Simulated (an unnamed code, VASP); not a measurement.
# One calculation of SbAu, two programs

```
Sb Au
1.0
     3.56797    0.00000    0.00000
     0.00000    3.56797    0.00000
     0.00000    0.00000    3.56797
Sb Au
1 1
Cartesian
  1.7840 1.7840 1.7840
  0.0000 0.0000 0.0000
```

Alike in both runs: functional PBE; k mesh 5 × 5 × 5; no spin polarisation.

The unnamed code relaxed the structure, and its values are those at the end. VASP's run is a single point on that final structure, the one shown.

```csv
,VASP,unnamed code
version,VASP 6.6.1,unnamed code
potentials or method,"VASP PAW PBE potentials, release 64 (Sb, Au), cutoff 500 eV",PAW plane waves
occupations,"fermi-dirac, width 0.1 eV",fermi-dirac
valence electrons in the cell,16,34
```

|  | VASP | unnamed code | unnamed code less VASP |
| --- | --- | --- | --- |
| gap on the k mesh at the Fermi level (eV) | none | none | - |
| pressure (GPa) | -0.2 | 0.0 | +0.24 |

A gap of «none» marks a metal or a gap that the smearing closes. VASP's potentials hold 16 valence electrons a cell and the unnamed code's 34, so a difference there can come from the potentials and not from the codes.

Neither program's run includes spin-orbit coupling.
